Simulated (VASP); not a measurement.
Set up this calculation in VASP 6.6.1, as the native input.

```yaml
Task: single point
Functional: revPBE
Dispersion: D3(BJ)
Potentials_or_basis: VASP PAW PBE potentials, release 64 (As)
Cutoff: 400 eV
k_mesh: 12 × 12 × 1
Occupations: gaussian, width 0.03 eV
Spin: no spin polarisation
Dipole_correction: yes
Further_INCAR_settings: ALGO = Normal; EDIFF = 1e-06; NBANDS = 12; NELMDL = -8
```

The structure of As lies in POSCAR:

```
As
1.0
    3.5650563845      0.0000000000      0.0000000000
   -1.7825281922      3.0874293949      0.0000000000
    0.0000000000      0.0000000000     26.6000000028
As
2
Direct
    0.3333333333      0.6666666667      0.2630698106
    0.6666666667      0.3333333333      0.3158775578
```

The input as run:

INCAR

```
PREC = Accurate
ENCUT = 400
EDIFF = 1E-6
ISMEAR = 0
SIGMA = 0.03
LREAL = F
LASPH = T
NELM = 120
ALGO = Normal
ISIF = 2
LWAVE = F
LCHARG = F
LDIPOL = T
IDIPOL = 3
DIPOL = 0.5 0.5 0.289
GGA = RE
IVDW = 12
NBANDS = 12
GGA_COMPAT = F
NELMDL = -8
```

KPOINTS

```
regular mesh
0
Gamma
  12 12 1
```

Potentials or basis: VASP PAW PBE potentials, release 64 (As).

Run with:

```console
$ cat potpaw_PBE.64/As/POTCAR > POTCAR
$ mpirun -np 1 vasp_std > vasp.out
```

Results of the run:

```json
{
  "Largest force": "0.079 eV/Å",
  "Band gap on the k mesh": "1.56 eV (least direct gap 2.11 eV)",
  "Dispersion energy per atom": "-0.433 eV"
}
```

Caveat: the PAW data sets were made with another functional, which shifts forces and pressure a little.

Wall time 48 s on 1 thread of Intel Xeon 8481C, on a shared host, peak memory 0.31 GiB.
